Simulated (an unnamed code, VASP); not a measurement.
**H2CO: VASP beside the unnamed code**

```
O C H
1.0
     7.87299    0.00000    0.00000
     0.00000    7.87299    0.00000
     0.00000    0.00000    7.87299
O C H
8 8 16
Direct
  0.07904 0.63154 0.97507
  0.48782 0.24990 0.93958
  0.68913 0.96869 0.32767
  0.02219 0.59917 0.54629
  0.53884 0.74638 0.91612
  0.99299 0.08557 0.82898
  0.49316 0.50573 0.45094
  0.21224 0.00382 0.35432
  0.92980 0.60585 0.94410
  0.35894 0.32735 0.90497
  0.76745 0.02704 0.20849
  0.03721 0.53048 0.40889
  0.49010 0.81199 0.78469
  0.98525 0.02723 0.68594
  0.54811 0.49776 0.30726
  0.28265 0.94325 0.23118
  0.88031 0.60104 0.81187
  0.83443 0.59002 0.04840
  0.35681 0.46808 0.88624
  0.23255 0.26262 0.89413
  0.88695 0.10159 0.22743
  0.72497 0.00962 0.07435
  0.03528 0.60296 0.28669
  0.05641 0.39018 0.39795
  0.46182 0.95068 0.77913
  0.47373 0.73735 0.66491
  0.94118 0.10461 0.57542
  0.02100 0.89326 0.65626
  0.57257 0.61332 0.22911
  0.57764 0.37371 0.24547
  0.34983 0.81829 0.23436
  0.28301 0.00947 0.10530
```

Alike in both runs: functional PBE; k mesh 1 × 1 × 1; occupations fermi-dirac, width 0.02 eV; no spin polarisation.

The unnamed code relaxed the structure, and its values are those at the end. VASP's run is a single point on that final structure, the one shown.

```csv
,VASP,unnamed code
version,VASP 6.6.1,unnamed code
potentials or method,"VASP PAW PBE potentials, release 64 (O, C, H)","scalar-relativistic, plane waves, PAW"
plane-wave cutoff (eV),520,420
valence electrons in the cell,96,96
```

The unnamed code gave:

```
rms of the force components (eV/Å) : 0.096
```

Problem. What did VASP give for the same quantities?

Solution. rms of the force components (eV/Å): 0.197.

One of these differences is far larger than is usual between the two programs; its cause wasn't traced. With one functional, cell and mesh, what is left measures potentials, basis and numerics.

Noted on VASP's run: the standard files for N, O and F lose accuracy on very short bonds.

Run times:

|  | VASP | unnamed code |
| --- | --- | --- |
| wall time | not given | 45 s |
| run on | 1 core | 1 thread |
| processor | Intel Xeon Platinum 8488C (Sapphire Rapids) | Arm Neoverse V1 |
| launch command | `mpirun -np 1 vasp_gam > vasp.out` | `dft run input.yaml --threads 1 --pin off --max-ram 3072MiB --backend cpu --events-out ev --progress --plain --runs-dir out` |

Each run was timed once on a shared host, so it is rough. The unnamed code's time covers its whole relaxation, of 14 steps. The unnamed code was a development build. These times show the scale of the cost.
